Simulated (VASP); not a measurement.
Input of a VASP 6.6.1 run:

File INCAR:

```
ALGO     = Normal         # electronic algorithm
EDIFF    = 1E-6           # SCF threshold, eV
ENCUT    = 600            # plane-wave cutoff, eV
GGA      = PE             # functional
GGA_COMPAT= False        
ISIF     = 2              # what is computed and relaxed
ISMEAR   = 0              # smearing method
LASPH    = True           # aspherical terms in the spheres
LCHARG   = False          # write CHGCAR
LREAL    = False          # projectors in reciprocal space
LWAVE    = False          # write WAVECAR
NBANDS   = 21             # bands
NELM     = 120            # most SCF steps
PREC     = Accurate       # precision mode
SIGMA    = 0.1            # smearing width, eV
```

File KPOINTS:

```
k-points
0
Gamma
  4 4 4
```

File POSCAR:

```
SiC5
1.0
    0.0000000000      3.0729959823      3.0729959823
    3.0729959823      0.0000000000      3.0729959823
    3.0729959823      3.0729959823      0.0000000000
Si C
1 5
Direct
    0.0000000000      0.0000000000      0.0000000000
    0.2500000000      0.2500000000      0.2500000000
    0.0197634510      0.6600788497      0.6600788497
    0.6600788497      0.6600788497      0.6600788497
    0.6600788497      0.0197634510      0.6600788497
    0.6600788497      0.6600788497      0.0197634510
```

Potentials or basis: VASP PAW PBE potentials, release 64 (Si, C).

Run with:

```sh
$ cat potpaw_PBE.64/Si/POTCAR potpaw_PBE.64/C/POTCAR > POTCAR
$ mpirun -np 1 vasp_std > vasp.out
```

(1) What does it give for the band gap on the k mesh?

(2) What does it give for the pressure?

(3) Predict the largest force.

Answers

(1) zero (bands 12 and 13 overlap by 0.96 eV).

(2) 0.0 GPa.

(3) 0.120 eV/Å.

Caveat: the k points lie up to 0.44 Å⁻¹ apart, too coarse for converged energies and pressures of a metal.

The PBE single point behind this (6 atoms in its input) took 18 s of wall time on one MPI rank of Intel Xeon 8481C. The host was shared with other jobs.
